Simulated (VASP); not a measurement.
The system is LiZnF3.

```
CELL_PARAMETERS angstrom
3.52134 0.00000 0.00000
-1.76067 3.04957 0.00000
0.00000 0.00000 6.26079
ATOMIC_POSITIONS crystal
Li 0.33333 0.66667 0.00000
Zn 0.00000 0.00000 0.50000
F 0.00000 0.00000 0.13119
F 0.00000 0.00000 0.86881
F 0.33333 0.66667 0.50000
```

The cell was generated, and may not be a known phase.

| Quantity | Value |
| --- | --- |
| Program | VASP 6.6.1 |
| Task | relaxation of cell and atoms |
| Functional | PBE |
| Potentials or basis | VASP PAW PBE potentials, release 64 (Li_sv, Zn, F) |
| Cutoff | 750 eV |
| k mesh | 4 × 4 × 2 |
| Occupations | gaussian, width 0.15 eV |
| Spin | no spin polarisation |

At the start: pressure 6.7 GPa; volume 13.45 Å³/atom.

**Question.** How do energy, volume and symmetry change on relaxing?

**Answer.** Over 9 steps the energy falls by 652.5 meV/atom and the volume is 13.24 Å³/atom (-1.5 %); space group P-6m2 (No. 187, to 0.1 Å) before and after.

The path:
```csv
step,energy change (eV),largest force (eV/Å),pressure (GPa),volume (Å³)
1,0.0000,11.0449,6.73,67.23
2,-2.9354,0.7250,-2.82,72.57
3,-3.0637,0.9491,-5.60,70.59
4,-3.0910,0.4274,-5.09,71.18
5,-3.0909,0.4929,-5.18,71.10
6,-3.2347,0.4884,0.10,66.81
7,-3.2352,0.4202,-0.24,67.03
8,-3.2523,0.2592,-0.24,66.70
9,-3.2623,0.0042,-0.16,66.21
```

Final structure:
```xyz
5
Lattice="3.4775 0.0000 0.0000 -1.7388 3.0116 0.0000 0.0000 0.0000 6.3217" Properties=species:S:1:pos:R:3 pbc="T T T"
Li    0.0000    2.0077    0.0000
Zn    0.0000    0.0000    3.1608
F     0.0000    0.0000    1.2193
F     0.0000    0.0000    5.1023
F     0.0000    2.0077    3.1608
```

Caveat: the k points lie up to 0.52 Å⁻¹ apart in the final cell.

Run time: the PBE cell relaxation behind this (5 atoms in its input) needed 2.9 min (wall time) on one MPI rank of Intel Xeon 8481C. The command was `mpirun -np 1 vasp_std > vasp.out`. The host was shared with other jobs.
